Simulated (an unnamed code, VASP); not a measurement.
# One calculation of Ga5N, two programs

```
Ga N
1.0
     0.00000    3.66547    3.66547
     3.66547    0.00000    3.66547
     3.66547    3.66547    0.00000
Ga N
5 1
Direct
  0.37786 0.37786 0.37786
  0.37786 0.37786 0.86643
  0.37786 0.86643 0.37786
  0.86643 0.37786 0.37786
  0.00000 0.00000 0.00000
  0.50000 0.50000 0.50000
```

Alike in both runs: task relaxation of cell and atoms; functional PBE; k mesh 4 × 4 × 4; occupations gaussian, width 0.1 eV; no spin polarisation.

```csv
,VASP,unnamed code
version,VASP 6.6.1,unnamed code
potentials or method,"VASP PAW PBE potentials, release 64 (Ga_d, N), cutoff 600 eV","scalar-relativistic, plane waves, PAW"
valence electrons in the cell,70,70
```

```tsv
	VASP	unnamed code	unnamed code less VASP
gap on the k mesh at the Fermi level, each at its own relaxed structure (eV)	none	none	-
relaxed volume (Å³/atom)	23.63	23.69	+0.055
relaxed cell length with the largest relative difference (Å)	5.853	5.858	+0.0046
```

A gap of «none» marks a metal or a gap that the smearing closes.

The k mesh is coarse, so the values compare programs but aren't converged. Noted on VASP's run: the volume moved by over 15 %.

Cost of the runs:

|  | VASP | unnamed code |
| --- | --- | --- |
| wall time | not given | 77 s |
| run on | 1 core | 1 thread |
| processor | Intel Xeon Platinum 8259CL (Skylake/Cascade Lake) | Intel Xeon at 2.5 GHz (Skylake/Cascade Lake) |
| launch command | `mpirun -np 1 vasp_std > vasp.out` | `dft run input.yaml --threads 1 --pin off --max-ram 2560MiB --backend cpu --events-out ev --progress --plain --runs-dir out` |

Each time is that of a single run on a host shared with other jobs, which can slow it. The unnamed code's time covers its whole relaxation, of 9 steps. The unnamed code was a development build. These times show the scale of the cost.
